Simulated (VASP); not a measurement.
# CdSiN2 (P-4m2) in VASP: further runs

Aim: see how the results for CdSiN2 move with the level of theory and the settings. Levels: LDA, PBE. Tasks: single point.

Program: VASP 6.6.1. These are calculated values, not measurements. Logs are shortened: lines on timing, memory, paths and dates and some standing lists are left out, and cuts for length are marked.

## 1. The cell of the first run

It takes space group P-4m2 (No. 115, tetragonal). Conventional cell: a = 3.034 Å, b = 3.034 Å, c = 5.110 Å, α = 90.00°, β = 90.00°, γ = 90.00°. Cd (site symmetry -4m2) has 4 N at 2.23 Å within 2.9 Å. N (site symmetry 2mm) has 2 Si at 1.77 Å and 2 Cd at 2.23 Å within 2.4 Å. Si (site symmetry -4m2) has 4 N at 1.77 Å within 2.4 Å.

## 2. Single point, LDA

INCAR reads:

```
PREC = Accurate ; ENCUT = 600
EDIFF = 1E-6 ; ISMEAR = 0
SIGMA = 0.01 ; LREAL = False
LASPH = True ; NELM = 120
ALGO = Normal ; ISIF = 2
LWAVE = False ; LCHARG = True
LELF = True ; LVHAR = True
NBANDS = 21 ; GGA_COMPAT = False
```

KPOINTS reads:

```
regular mesh
0
Gamma
  4 4 4
```

POSCAR reads:

```
CdSiN2
1.0
    3.0339884469      0.0000000000      0.0000000000
    0.0000000000      3.0339884469      0.0000000000
    0.0000000000      0.0000000000      5.1102333306
Cd N Si
1 2 1
Direct
    0.0000000000      0.0000000000      0.0000000000
    0.0000000000      0.5000000000      0.3197391371
    0.5000000000      0.0000000000      0.6802608629
    0.5000000000      0.5000000000      0.5000000000
```

Potentials or basis: VASP PAW LDA potentials, release 64 (Cd, N, Si).

The run is started by

```console
cat potpaw_LDA.64/Cd/POTCAR potpaw_LDA.64/N/POTCAR potpaw_LDA.64/Si/POTCAR > POTCAR
mpirun -np 1 vasp_std > vasp.out
```

OUTCAR:

```text
PREC = Accurate
   ENCUT = 600
   EDIFF = 1E-6
   ISMEAR = 0
   LREAL = False
   LASPH = True
   NELM = 120
   ISIF = 2

 ion  position               nearest neighbor table
   1  0.000  0.000  0.000-   2 2.23   3 2.23   2 2.23   3 2.23   4 3.34   4 3.34   4 3.34   4 3.34
                             4 3.34   4 3.34   4 3.34   4 3.34
   2  0.000  0.500  0.320-   4 1.77   4 1.77   1 2.23   1 2.23
   3  0.500  0.000  0.680-   4 1.77   4 1.77   1 2.23   1 2.23
   4  0.500  0.500  0.500-   2 1.77   3 1.77   3 1.77   2 1.77   1 3.34   1 3.34   1 3.34   1 3.34
                             1 3.34   1 3.34   1 3.34   1 3.34

  LATTYP: Found a simple tetragonal cell.
 ALAT       =     3.0339884469
 C/A-ratio  =     1.6843285398

  Lattice vectors:

 A1 = (   3.0339884469,   0.0000000000,   0.0000000000)
 A2 = (   0.0000000000,   3.0339884469,   0.0000000000)
 A3 = (   0.0000000000,   0.0000000000,   5.1102333306)

Analysis of symmetry for initial positions (statically):
=====================================================================
 Subroutine PRICEL returns:
 Original cell was already a primitive cell.

 Routine SETGRP: Setting up the symmetry group for a
 simple tetragonal supercell.

 Subroutine GETGRP returns: Found  8 space group operations
 (whereof  8 operations were pure point group operations)
 out of a pool of 16 trial point group operations.

The static configuration has the point symmetry D_2d.

Analysis of symmetry for dynamics (positions and initial velocities):
=====================================================================
 Subroutine PRICEL returns:
 Original cell was already a primitive cell.

 Routine SETGRP: Setting up the symmetry group for a
 simple tetragonal supercell.

 Subroutine GETGRP returns: Found  8 space group operations
 (whereof  8 operations were pure point group operations)
 out of a pool of 16 trial point group operations.

The dynamic configuration has the point symmetry D_2d.

 Subroutine INISYM returns: Found  8 space group operations
 (whereof  8 operations are pure point group operations),
 and found     1 'primitive' translations

----------------------------------------------------------------------------------------

                                     Primitive cell

  volume of cell :      47.0401

  direct lattice vectors                    reciprocal lattice vectors
     3.033988447  0.000000000  0.000000000     0.329599146  0.000000000  0.000000000
     0.000000000  3.033988447  0.000000000     0.000000000  0.329599146  0.000000000
     0.000000000  0.000000000  5.110233331     0.000000000  0.000000000  0.195685781

  length of vectors
     3.033988447  3.033988447  5.110233331     0.329599146  0.329599146  0.195685781

  position of ions in fractional coordinates (direct lattice)
     0.000000000  0.000000000  0.000000000
     0.000000000  0.500000000  0.319739137
     0.500000000  0.000000000  0.680260863
     0.500000000  0.500000000  0.500000000

  ion indices of the primitive-cell ions
   primitive index   ion index
                 1           1
                 2           2
                 3           3
                 4           4

----------------------------------------------------------------------------------------

 KPOINTS: regular mesh

Automatic generation of k-mesh.
 Grid dimensions read from file:
 generate k-points for:    4    4    4

 Generating k-lattice:

  Cartesian coordinates                     Fractional coordinates (reciprocal lattice)
     0.082399786  0.000000000  0.000000000     0.250000000  0.000000000  0.000000000
     0.000000000  0.082399786  0.000000000     0.000000000  0.250000000  0.000000000
     0.000000000  0.000000000  0.048921445     0.000000000  0.000000000  0.250000000

  Length of vectors
     0.082399786  0.082399786  0.048921445

  Shift w.r.t. Gamma in fractional coordinates (k-lattice)
     0.000000000  0.000000000  0.000000000

 Subroutine IBZKPT returns following result:
 ===========================================

 Found     18 irreducible k-points:

 Following reciprocal coordinates:
            Coordinates               Weight
  0.000000  0.000000  0.000000      1.000000
  0.250000  0.000000  0.000000      4.000000
  0.500000  0.000000  0.000000      2.000000
  0.250000  0.250000  0.000000      4.000000
  0.500000  0.250000  0.000000      4.000000
  0.500000  0.500000  0.000000      1.000000
[... 10 lines left out ...]
  0.500000  0.250000  0.500000      4.000000
  0.500000  0.500000  0.500000      1.000000
   k-points           NKPTS =     18   k-points in BZ     NKDIM =     18   number of bands    NBANDS=     21
   number of dos      NEDOS =    301   number of ions     NIONS =      4
   total plane-waves  NPLWV =  24192
   dimension x,y,z NGX =    24 NGY =   24 NGZ =   42
   dimension x,y,z NGXF=    48 NGYF=   48 NGZF=   84
   ions per type =               1   2   1
   NGX,Y,Z   is equivalent  to a cutoff of  13.15, 13.15, 13.66 a.u.
   NGXF,Y,Z  is equivalent  to a cutoff of  26.30, 26.30, 27.33 a.u.
 SYSTEM =  unknown system
   PREC   = accura    normal or accurate (medium, high low for compatibility)
   ISTART =      0    job   : 0-new  1-cont  2-samecut
   ICHARG =      2    charge: 1-file 2-atom 10-const
   ISPIN  =      1    spin polarized calculation?
   LNONCOLLINEAR =      F non collinear calculations
   LSORBIT =      F    spin-orbit coupling
   LASPH  =      T    aspherical Exc in radial PAW
   ENCUT  =  600.0 eV  44.10 Ry    6.64 a.u.   6.06  6.06 10.21*2*pi/ulx,y,z
   NELM   =    120;   NELMIN=  2; NELMDL= -5     # of ELM steps
   EDIFF  = 0.1E-05   stopping-criterion for ELM
   LREAL  =      F    real-space projection
   EDIFFG = 0.1E-04   stopping-criterion for IOM
   NSW    =      0    number of steps for IOM
   IBRION =     -1    ionic relax: 0-MD 1-quasi-New 2-CG
   NFREE  =      0    steps in history (QN), initial steepest desc. (CG)
   ISIF   =      2    stress and relaxation
   ISYM   =      2    0-nonsym 1-usesym 2-fastsym
   POTIM  = 0.5000    time-step for ionic-motion
   TEBEG  =    0.0;   TEEND  =   0.0 temperature during run
   PSTRESS=    0.0 pullay stress
   NELECT =      26.0000    total number of electrons
   NUPDOWN=      -1.0000    fix difference up-down
   EMIN   =  10.00;   EMAX   =-10.00  energy-range for DOS
   EFERMI =   0.00;   METHOD = LEGACY
   ISMEAR =     0;   SIGMA  =   0.01  broadening in eV -4-tet -1-fermi 0-gaus
   EFERMI_NEDOS =   21; number of points for ismear=-14 and -15
   IALGO  =     38    algorithm
   IMIX   =      4    mixing-type and parameters
     AMIX     =   0.40;   BMIX     =  1.00
     AMIX_MAG =   1.60;   BMIX_MAG =  1.00
  volume/ion in A,a.u.               =      11.76        79.36
  Fermi-wavevector in a.u.,A,eV,Ry     =   1.343517  2.538879 24.559023  1.805037
  Thomas-Fermi vector in A             =   2.471584
   LORBIT       =      0    0 simple, 1 ext, 2 COOP (PROOUT), +10 PAW based schemes
   GGA     = CA    functional components
   LHFCALC =     F    Hartree Fock is set to
   AEXX    =    0.0000 exact exchange contribution
   IVDW    =     0    specifies the selected vdW correction
   LEPSILON=     F    determine dielectric tensor
   LRPA    =     F    only Hartree local field effects (RPA)
 non-spin polarized calculation
 Gauss-broadening in eV      SIGMA  =   0.01
  energy-cutoff  :      600.00
  volume of cell :       47.04
 maximum number of plane-waves:      1600
   NGX = 13   NGY = 13   NGZ = 21

 number of electron      25.9999994 magnetization

 Free energy of the ion-electron system (eV)
  ---------------------------------------------------
  ext. energy  EPLUGINS =         0.00000000
  ---------------------------------------------------
  free energy    TOTEN  =       -27.79460208 eV

  energy without entropy =      -27.79460208  energy(sigma->0) =      -27.79460208

 E-fermi :   5.1594     XC(G=0): -11.8051

 val. band max:        5.0728752263   @ k =   0.5000   0.0000   0.5000
 cond. band min:       6.2607843791   @ k =   0.0000   0.0000   0.0000
 fundamental gap:      1.1879091528
 Fermi energy:         5.1593740561

 k-point     1 :       0.0000    0.0000    0.0000
  band No.  band energies     occupation
      1     -11.7796      2.00000
      2      -8.7143      2.00000
      3      -3.4971      2.00000
      4      -3.2042      2.00000
      5      -2.5975      2.00000
      6      -2.5975      2.00000
[... 13 lines left out ...]
     20      15.9718      0.00000
     21      18.6090      0.00000

 k-point     2 :       0.2500    0.0000    0.0000
  band No.  band energies     occupation
      1     -11.1401      2.00000
      2      -8.7429      2.00000
      3      -3.4442      2.00000
      4      -3.1413      2.00000
      5      -2.6789      2.00000
      6      -2.5442      2.00000
[... 13 lines left out ...]
     20      15.8670      0.00000
     21      18.6822      0.00000

 k-point     3 :       0.5000    0.0000    0.0000
  band No.  band energies     occupation
      1      -9.9189      2.00000
      2      -9.3127      2.00000
      3      -4.2257      2.00000
      4      -3.4023      2.00000
      5      -2.6495      2.00000
      6      -2.4844      2.00000
[... 13 lines left out ...]
     20      15.1614      0.00000
     21      18.8930      0.00000

 k-point     4 :       0.2500    0.2500    0.0000
  band No.  band energies     occupation
      1     -10.5379      2.00000
      2      -8.6725      2.00000
      3      -3.3104      2.00000
      4      -2.9901      2.00000
      5      -2.8542      2.00000
      6      -2.7490      2.00000
[... 13 lines left out ...]
     20      15.2726      0.00000
     21      17.8522      0.00000

 k-point     5 :       0.5000    0.2500    0.0000
  band No.  band energies     occupation
      1      -9.4110      2.00000
      2      -9.0304      2.00000
      3      -4.0397      2.00000
      4      -3.1173      2.00000
      5      -3.0393      2.00000
      6      -2.5971      2.00000
[... 13 lines left out ...]
     20      16.8854      0.00000
     21      17.4947      0.00000

 k-point     6 :       0.5000    0.5000    0.0000
  band No.  band energies     occupation
      1      -8.7235      2.00000
      2      -8.7235      2.00000
      3      -4.3451      2.00000
      4      -2.9602      2.00000
      5      -2.9602      2.00000
      6      -2.8076      2.00000
[... 13 lines left out ...]
     20      16.4000      0.00000
     21      16.5272      0.00000

 k-point     7 :       0.0000    0.0000    0.2500
  band No.  band energies     occupation
      1     -11.6794      2.00000
      2      -8.9298      2.00000
      3      -3.7328      2.00000
      4      -3.1063      2.00000
      5      -2.6358      2.00000
      6      -2.6358      2.00000
[... 13 lines left out ...]
     20      16.7244      0.00000
     21      18.4857      0.00000
[... 147 lines left out ...]
      1     -10.9806      2.00000
      2      -8.9907      2.00000
      3      -3.6121      2.00000
      4      -3.0001      2.00000
      5      -2.7339      2.00000
      6      -2.5920      2.00000
[... 13 lines left out ...]
     20      16.4505      0.00000
     21      18.0524      0.00000

 k-point    15 :       0.5000    0.0000    0.5000
  band No.  band energies     occupation
      1      -9.9491      2.00000
      2      -9.2379      2.00000
      3      -3.3540      2.00000
      4      -3.1186      2.00000
      5      -2.8345      2.00000
      6      -2.7062      2.00000
[... 13 lines left out ...]
     20      17.0806      0.00000
     21      17.3868      0.00000

 k-point    16 :       0.2500    0.2500    0.5000
  band No.  band energies     occupation
      1     -10.4225      2.00000
      2      -8.8271      2.00000
      3      -3.2201      2.00000
      4      -2.9633      2.00000
      5      -2.8251      2.00000
      6      -2.8022      2.00000
[... 13 lines left out ...]
     20      15.0328      0.00000
     21      17.1365      0.00000

 k-point    17 :       0.5000    0.2500    0.5000
  band No.  band energies     occupation
      1      -9.4394      2.00000
      2      -9.0033      2.00000
      3      -3.3697      2.00000
      4      -2.8775      2.00000
      5      -2.7945      2.00000
      6      -2.5957      2.00000
[... 13 lines left out ...]
     20      16.5185      0.00000
     21      18.0424      0.00000

 k-point    18 :       0.5000    0.5000    0.5000
  band No.  band energies     occupation
      1      -8.7539      2.00000
      2      -8.7539      2.00000
      3      -3.5985      2.00000
      4      -3.5321      2.00000
      5      -2.6562      2.00000
      6      -2.6562      2.00000
[... 13 lines left out ...]
     20      14.3800      0.00000
     21      16.8064      0.00000

------------------------ aborting loop because EDIFF is reached ----------------------------------------

  FORCE on cell =-STRESS in cart. coord.  units (eV):
  Direction    XX          YY          ZZ          XY          YZ          ZX
  --------------------------------------------------------------------------------------
  -------------------------------------------------------------------------------------
  Total       -1.1834054     -1.1834054     -1.8525173      0.0000000      0.0000000     -0.0000000
  in kB      -40.3065421    -40.3065421    -63.0963551      0.0000000      0.0000000     -0.0000000
  external PRESSURE =     -47.9031464 kB  Pullay stress =       0.0000000 kB

 VOLUME and BASIS-vectors are now :
 -----------------------------------------------------------------------------
  energy-cutoff  :      600.00
  volume of cell :       47.04
      direct lattice vectors                 reciprocal lattice vectors
     3.033988447  0.000000000  0.000000000     0.329599146  0.000000000  0.000000000
     0.000000000  3.033988447  0.000000000     0.000000000  0.329599146  0.000000000
     0.000000000  0.000000000  5.110233331     0.000000000  0.000000000  0.195685781

 POSITION                                       TOTAL-FORCE (eV/Angst)
 -----------------------------------------------------------------------------------
      0.00000      0.00000      0.00000         0.000000      0.000000      0.000000
      0.00000      1.51699      1.63394         0.000000     -0.000000     -0.063074
      1.51699      0.00000      3.47629         0.000000     -0.000000      0.063074
      1.51699      1.51699      2.55512         0.000000     -0.000000      0.000000
 -----------------------------------------------------------------------------------
    total drift:                                0.000000      0.000000      0.000000

  FREE ENERGIE OF THE ION-ELECTRON SYSTEM (eV)
  ---------------------------------------------------
  free  energy   TOTEN  =       -27.7946020813 eV

  energy  without entropy=      -27.7946020813  energy(sigma->0) =      -27.79460208
```

Run time: 34 s. Hardware: 1 thread of Intel Xeon 8481C, shared host; peak memory 0.15 GiB.

Results:

| Item | Value |
| --- | --- |
| Free energy | -27.7946 eV |
| Pressure | -4.8 GPa |
| Largest force | 0.063 eV/Å |
| Band gap on the k mesh | 1.19 eV (least direct gap 1.22 eV) |

Forces in eV/Å, atoms in the order of the input:
```
Cd   0.000  0.000  0.000
N    0.000  0.000 -0.063
N    0.000  0.000  0.063
Si   0.000  0.000  0.000
```

Stress tensor (GPa, compression positive):
```
-4.03  0.00  0.00
 0.00 -4.03  0.00
 0.00  0.00 -6.31
```

Levels at points of the mesh, in eV from the valence-band top:
```tsv
k point	band 10	band 11	band 12	band 13	band 14	band 15	band 16	band 17
(0.00, 0.00, 0.00)	-3.97	-2.56	-0.04	-0.04	1.19	4.27	6.15	10.55
(0.50, 0.00, 0.00)	-3.35	-3.21	-3.16	-0.11	3.97	5.18	5.33	9.24
(0.50, 0.50, 0.00)	-3.82	-2.52	-2.52	-1.72	2.76	2.76	6.38	7.13
(0.00, 0.00, 0.50)	-3.62	-3.62	-0.48	-0.48	3.57	3.94	4.21	7.97
(0.50, 0.00, 0.50)	-3.23	-1.91	-1.44	0.00	3.13	3.84	6.05	8.87
(0.50, 0.50, 0.50)	-4.31	-3.46	-3.46	-1.88	5.44	5.44	7.36	7.36
```

Caveat: the k points lie up to 0.52 Å⁻¹ apart. A k mesh can miss the band edges.

## 3. Single point, PBE, non-collinear spin, zero start, spin-orbit coupling

INCAR reads:

```
PREC = Accurate
ENCUT = 600
EDIFF = 1E-6
ISMEAR = -1
SIGMA = 0.02
LREAL = False
LASPH = True
NELM = 200
ALGO = Normal
ISIF = 2
LWAVE = False
LCHARG = False
MAGMOM = 0 0 0 0 0 0 0 0 0 0 0 0
LORBIT = 11
LSORBIT = True
GGA_COMPAT = False
LORBMOM = True
GGA = PE
NBANDS = 40
```

KPOINTS reads:

```
regular mesh
0
Gamma
  6 6 4
```

POSCAR is that of step 2.

Potentials or basis: VASP PAW PBE potentials, release 64 (Cd, N, Si).

The run is started by

```console
cat potpaw_PBE.64/Cd/POTCAR potpaw_PBE.64/N/POTCAR potpaw_PBE.64/Si/POTCAR > POTCAR
mpirun -np 1 vasp_ncl > vasp.out
```

It took 5.1 min on 1 thread of Intel Xeon 8481C, shared host; peak memory 0.33 GiB.

It converged, with:

```
Free energy                                           : -24.3163 eV
Pressure                                              : 5.1 GPa
Largest force                                         : 0.018 eV/Å
Net moment                                            : 0.00 μB per cell
Valence electrons inside the program's atomic spheres : Cd 10.41; N 3.80; Si 1.59
```

Forces in eV/Å, atoms in the order of the input:
```
Cd   0.000  0.000  0.000
N    0.000  0.000  0.018
N    0.000  0.000 -0.018
Si   0.000  0.000  0.000
```

Moments on the atoms (μB; x, y, z):
```
Cd  0.00 0.00 0.00
N   0.00 0.00 0.00
N   0.00 0.00 0.00
Si  0.00 0.00 0.00
```

Caveat: the cell stands under pressure.
